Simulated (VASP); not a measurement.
# MoS2 in VASP: single point with PBEsol

Aim: the single point of MoS2 with PBEsol.

Program: VASP 6.6.1. These are calculated values, not measurements. Logs are shortened: lines on timing, memory, paths and dates and some standing lists are left out, and cuts for length are marked.

## (1) The cell of the first run

The cell holds a slab with vacuum, 9 atoms: a = 3.227 Å, b = 3.227 Å, c = 29.714 Å, α = 90.00°, β = 90.00°, γ = 120.00°.

## (2) Single point, PBEsol

Contents of INCAR:

```
SYSTEM = MoS2
PREC = Accurate
ENCUT = 400
EDIFF = 1E-6
ISMEAR = -1
SIGMA = 0.1
LREAL = .False.
LASPH = .True.
NELM = 120
ALGO = Normal
ISIF = 2
LWAVE = .False.
LCHARG = .True.
LDIPOL = .True.
IDIPOL = 3
DIPOL = 0.5 0.5 0.500
GGA = PS
LELF = .True.
LVHAR = .True.
LVACPOTAV = .True.
NBANDS = 49
GGA_COMPAT = .False.
NELMDL = -8
```

Contents of KPOINTS:

```
Automatic mesh
0
Gamma
  6 6 1
  0 0 0
```

Contents of POSCAR:

```
MoS2
1.0
    3.2274645600      0.0000000000      0.0000000000
   -1.6137322800      2.7950663000      0.0000000000
    0.0000000000      0.0000000000     29.7140274178
Mo S
3 6
Direct
    0.0000000000      0.0000000000      0.2875591440
    0.0000000000      0.0000000000      0.5000000000
    0.0000000000      0.0000000000      0.7124408560
    0.3333333333      0.6666666667      0.2355789709
    0.6666666667      0.3333333333      0.3395393171
    0.3333333333      0.6666666667      0.4480198269
    0.6666666667      0.3333333333      0.5519801731
    0.3333333333      0.6666666667      0.6604606829
    0.6666666667      0.3333333333      0.7644210291
```

Potentials or basis: VASP PAW PBE potentials, release 64 (Mo_sv, S).

Command:

```console
> cat potpaw_PBE.64/Mo_sv/POTCAR potpaw_PBE.64/S/POTCAR > POTCAR
> mpirun -np 1 vasp_std > vasp.out
```

OUTCAR:

```text
SYSTEM = MoS2
   PREC = Accurate
   ENCUT = 400
   EDIFF = 1E-6
   ISMEAR = -1
   LREAL = .False.
   LASPH = .True.
   NELM = 120
   ISIF = 2
   GGA = PS
   NELMDL = -8

 ion  position               nearest neighbor table
   1  0.000  0.000  0.288-   4 2.42   5 2.42   5 2.42   4 2.42   5 2.42   4 2.42
   2  0.000  0.000  0.500-   6 2.42   7 2.42   7 2.42   6 2.42   7 2.42   6 2.42
   3  0.000  0.000  0.712-   8 2.42   9 2.42   9 2.42   8 2.42   9 2.42   8 2.42
   4  0.333  0.667  0.236-   1 2.42   1 2.42   1 2.42
   5  0.667  0.333  0.340-   1 2.42   1 2.42   1 2.42
   6  0.333  0.667  0.448-   2 2.42   2 2.42   2 2.42
   7  0.667  0.333  0.552-   2 2.42   2 2.42   2 2.42
   8  0.333  0.667  0.660-   3 2.42   3 2.42   3 2.42
   9  0.667  0.333  0.764-   3 2.42   3 2.42   3 2.42

  LATTYP: Found a hexagonal cell.
 ALAT       =     3.2274645600
 C/A-ratio  =     9.2066161736

  Lattice vectors:

 A1 = (   3.2274645600,   0.0000000000,   0.0000000000)
 A2 = (  -1.6137322800,   2.7950663000,   0.0000000000)
 A3 = (   0.0000000000,   0.0000000000,  29.7140274178)

Analysis of symmetry for initial positions (statically):
=====================================================================
 Subroutine PRICEL returns:
 Original cell was already a primitive cell.

 Routine SETGRP: Setting up the symmetry group for a
 hexagonal supercell.

 Subroutine GETGRP returns: Found 12 space group operations
 (whereof 12 operations were pure point group operations)
 out of a pool of 24 trial point group operations.

The static configuration has the point symmetry D_3d.

Analysis of symmetry for dynamics (positions and initial velocities):
=====================================================================
 Subroutine PRICEL returns:
 Original cell was already a primitive cell.

 Routine SETGRP: Setting up the symmetry group for a
 hexagonal supercell.

 Subroutine GETGRP returns: Found 12 space group operations
 (whereof 12 operations were pure point group operations)
 out of a pool of 24 trial point group operations.

The dynamic configuration has the point symmetry D_3d.

 Subroutine INISYM returns: Found 12 space group operations
 (whereof 12 operations are pure point group operations),
 and found     1 'primitive' translations

----------------------------------------------------------------------------------------

                                     Primitive cell

  volume of cell :     268.0496

  direct lattice vectors                    reciprocal lattice vectors
     3.227464560  0.000000000  0.000000000     0.309840738  0.178886633  0.000000000
    -1.613732280  2.795066300  0.000000000     0.000000000  0.357773266  0.000000000
     0.000000000  0.000000000 29.714027418     0.000000000  0.000000000  0.033654139

  length of vectors
     3.227464560  3.227464561 29.714027418     0.357773267  0.357773266  0.033654139

  position of ions in fractional coordinates (direct lattice)
     0.000000000  0.000000000  0.287559144
     0.000000000  0.000000000  0.500000000
     0.000000000  0.000000000  0.712440856
     0.333333333  0.666666667  0.235578971
     0.666666667  0.333333333  0.339539317
     0.333333333  0.666666667  0.448019827
     0.666666667  0.333333333  0.551980173
     0.333333333  0.666666667  0.660460683
     0.666666667  0.333333333  0.764421029

  ion indices of the primitive-cell ions
   primitive index   ion index
                 1           1
                 2           2
                 3           3
                 4           4
                 5           5
                 6           6
                 7           7
                 8           8
                 9           9

----------------------------------------------------------------------------------------

 KPOINTS: Automatic mesh

Automatic generation of k-mesh.
 Grid dimensions read from file:
 generate k-points for:    6    6    1

 Generating k-lattice:

  Cartesian coordinates                     Fractional coordinates (reciprocal lattice)
     0.051640123  0.029814439  0.000000000     0.166666667  0.000000000  0.000000000
     0.000000000  0.059628878  0.000000000     0.000000000  0.166666667  0.000000000
     0.000000000  0.000000000  0.033654139     0.000000000  0.000000000  1.000000000

  Length of vectors
     0.059628878  0.059628878  0.033654139

  Shift w.r.t. Gamma in fractional coordinates (k-lattice)
     0.000000000  0.000000000  0.000000000

 Subroutine IBZKPT returns following result:
 ===========================================

 Found      7 irreducible k-points:

 Following reciprocal coordinates:
            Coordinates               Weight
  0.000000  0.000000  0.000000      1.000000
  0.166667  0.000000  0.000000      6.000000
  0.333333  0.000000  0.000000      6.000000
  0.500000  0.000000  0.000000      3.000000
  0.166667  0.166667  0.000000      6.000000
  0.333333  0.166667  0.000000     12.000000
  0.333333  0.333333  0.000000      2.000000
   k-points           NKPTS =      7   k-points in BZ     NKDIM =      7   number of bands    NBANDS=     49
   number of dos      NEDOS =    301   number of ions     NIONS =      9
   total plane-waves  NPLWV = 112896
   dimension x,y,z NGX =    24 NGY =   24 NGZ =  196
   dimension x,y,z NGXF=    48 NGYF=   48 NGZF=  392
   ions per type =               3   6
   NGX,Y,Z   is equivalent  to a cutoff of  12.36, 12.36, 10.97 a.u.
   NGXF,Y,Z  is equivalent  to a cutoff of  24.72, 24.72, 21.93 a.u.
 SYSTEM =  MoS2
   PREC   = accura    normal or accurate (medium, high low for compatibility)
   ISTART =      0    job   : 0-new  1-cont  2-samecut
   ICHARG =      2    charge: 1-file 2-atom 10-const
   ISPIN  =      1    spin polarized calculation?
   LNONCOLLINEAR =      F non collinear calculations
   LSORBIT =      F    spin-orbit coupling
   LASPH  =      T    aspherical Exc in radial PAW
   ENCUT  =  400.0 eV  29.40 Ry    5.42 a.u.   5.26  5.26 48.46*2*pi/ulx,y,z
   NELM   =    120;   NELMIN=  2; NELMDL= -8     # of ELM steps
   EDIFF  = 0.1E-05   stopping-criterion for ELM
   LREAL  =      F    real-space projection
   EDIFFG = 0.1E-04   stopping-criterion for IOM
   NSW    =      0    number of steps for IOM
   IBRION =     -1    ionic relax: 0-MD 1-quasi-New 2-CG
   NFREE  =      0    steps in history (QN), initial steepest desc. (CG)
   ISIF   =      2    stress and relaxation
   ISYM   =      2    0-nonsym 1-usesym 2-fastsym
   POTIM  = 0.5000    time-step for ionic-motion
   TEBEG  =    0.0;   TEEND  =   0.0 temperature during run
   PSTRESS=    0.0 pullay stress
   NELECT =      78.0000    total number of electrons
   NUPDOWN=      -1.0000    fix difference up-down
   EMIN   =  10.00;   EMAX   =-10.00  energy-range for DOS
   EFERMI =   0.00;   METHOD = LEGACY
   ISMEAR =    -1;   SIGMA  =   0.10  broadening in eV -4-tet -1-fermi 0-gaus
   EFERMI_NEDOS =   21; number of points for ismear=-14 and -15
   IALGO  =     38    algorithm
   IMIX   =      4    mixing-type and parameters
     AMIX     =   0.40;   BMIX     =  1.00
     AMIX_MAG =   1.60;   BMIX_MAG =  1.00
  volume/ion in A,a.u.               =      29.78       200.99
  Fermi-wavevector in a.u.,A,eV,Ry     =   1.084846  2.050061 16.012565  1.176890
  Thomas-Fermi vector in A             =   2.220945
   LORBIT       =      0    0 simple, 1 ext, 2 COOP (PROOUT), +10 PAW based schemes
   GGA     = PS    functional components
   LHFCALC =     F    Hartree Fock is set to
   AEXX    =    0.0000 exact exchange contribution
   IVDW    =     0    specifies the selected vdW correction
   LEPSILON=     F    determine dielectric tensor
   LRPA    =     F    only Hartree local field effects (RPA)
 non-spin polarized calculation
  energy-cutoff  :      400.00
  volume of cell :      268.05
 maximum number of plane-waves:      4900
 NGX is ok and might be reduce to    24

 dipolmoment           0.000000      0.000000      0.000000 electrons x Angstroem

 number of electron      78.0000005 magnetization

 dipolmoment           0.000000      0.000000     -0.000000 electrons x Angstroem

 Free energy of the ion-electron system (eV)
  ---------------------------------------------------
  ext. energy  EPLUGINS =         0.00000000
  ---------------------------------------------------
  free energy    TOTEN  =       -67.76848093 eV

  energy without entropy =      -67.69149378  energy(sigma->0) =      -67.72998736

 E-fermi :   2.3780     XC(G=0):  -7.0579

 val. band max:        2.2822390854   @ k =   0.0000   0.0000   0.0000
 cond. band min:       2.5335171448   @ k =   0.1667   0.1667   0.0000
 fundamental gap:      0.2512780594
 Fermi energy:         2.3780037554

 k-point     1 :       0.0000    0.0000    0.0000
  band No.  band energies     occupation
      1     -59.2336      2.00000
      2     -59.2221      2.00000
      3     -59.2221      2.00000
      4     -33.2941      2.00000
      5     -33.2794      2.00000
      6     -33.2793      2.00000
[... 41 lines left out ...]
     48       5.7796      0.00000
     49       5.7806      0.00000

 k-point     2 :       0.1667    0.0000    0.0000
  band No.  band energies     occupation
      1     -59.2257      2.00000
      2     -59.2142      2.00000
      3     -59.2142      2.00000
      4     -33.3537      2.00000
      5     -33.3436      2.00000
      6     -33.3436      2.00000
[... 41 lines left out ...]
     48       5.0857      0.00000
     49       5.5525      0.00000

 k-point     3 :       0.3333    0.0000    0.0000
  band No.  band energies     occupation
      1     -59.2098      2.00000
      2     -59.1983      2.00000
      3     -59.1983      2.00000
      4     -33.5173      2.00000
      5     -33.5071      2.00000
      6     -33.5071      2.00000
[... 197 lines left out ...]
     48       5.0811      0.00000
     49       6.3974      0.00000

 k-point     7 :       0.3333    0.3333    0.0000
  band No.  band energies     occupation
      1     -59.1979      2.00000
      2     -59.1864      2.00000
      3     -59.1864      2.00000
      4     -33.4980      2.00000
      5     -33.4980      2.00000
      6     -33.4879      2.00000
[... 41 lines left out ...]
     48       5.7192      0.00000
     49       5.7192      0.00000

------------------------ aborting loop because EDIFF is reached ----------------------------------------

  FORCE on cell =-STRESS in cart. coord.  units (eV):
  Direction    XX          YY          ZZ          XY          YZ          ZX
  --------------------------------------------------------------------------------------
  -------------------------------------------------------------------------------------
  Total       -5.2562914     -5.2562914     -0.9468800     -0.0000000      0.0000000      0.0000000
  in kB      -31.4177372    -31.4177372     -5.6596611     -0.0000000      0.0000000      0.0000000
  external PRESSURE =     -22.8317119 kB  Pullay stress =       0.0000000 kB

 VOLUME and BASIS-vectors are now :
 -----------------------------------------------------------------------------
  energy-cutoff  :      400.00
  volume of cell :      268.05
      direct lattice vectors                 reciprocal lattice vectors
     3.227464560  0.000000000  0.000000000     0.309840738  0.178886633  0.000000000
    -1.613732280  2.795066300  0.000000000     0.000000000  0.357773266  0.000000000
     0.000000000  0.000000000 29.714027418     0.000000000  0.000000000  0.033654139

 POSITION                                       TOTAL-FORCE (eV/Angst)
 -----------------------------------------------------------------------------------
      0.00000      0.00000      8.54454        -0.000000     -0.000000      0.046028
      0.00000      0.00000     14.85701         0.000000      0.000000      0.000000
      0.00000      0.00000     21.16949         0.000000      0.000000     -0.046028
     -0.00000      1.86338      7.00000        -0.000000      0.000000      0.005144
      1.61373      0.93169     10.08908         0.000000      0.000000     -0.004184
     -0.00000      1.86338     13.31247         0.000000      0.000000     -0.001076
      1.61373      0.93169     16.40155        -0.000000      0.000000      0.001076
     -0.00000      1.86338     19.62495        -0.000000      0.000000      0.004184
      1.61373      0.93169     22.71403         0.000000     -0.000000     -0.005144
 -----------------------------------------------------------------------------------
    total drift:                               -0.000000     -0.000000     -0.000000

  FREE ENERGIE OF THE ION-ELECTRON SYSTEM (eV)
  ---------------------------------------------------
  free  energy   TOTEN  =       -67.7684809292 eV

  energy  without entropy=      -67.6914937808  energy(sigma->0) =      -67.72998736

 vacuum level on the upper side and lower side of the slab         7.664         7.664
```

It took 2.8 min on 1 thread of Intel Xeon (Emerald Rapids), shared host; peak memory 0.33 GiB.

What came out:

```
Free energy            : -67.7685 eV
Largest force          : 0.046 eV/Å
Band gap on the k mesh : zero (bands 39 and 40 overlap by 0.92 eV)
```

Forces on the atoms (eV/Å):
```
Mo   0.000  0.000  0.046
Mo   0.000  0.000  0.000
Mo   0.000  0.000 -0.046
S    0.000  0.000  0.005
S    0.000  0.000 -0.004
S    0.000  0.000 -0.001
S    0.000  0.000  0.001
S    0.000  0.000  0.004
S    0.000  0.000 -0.005
```

Caveat: the k points lie up to 0.37 Å⁻¹ apart, too coarse for converged energies and pressures of a metal; the PAW data sets were made with another functional, which shifts forces and pressure a little.

The gap in the log of VASP goes by the Fermi energy; the results here count the filled bands.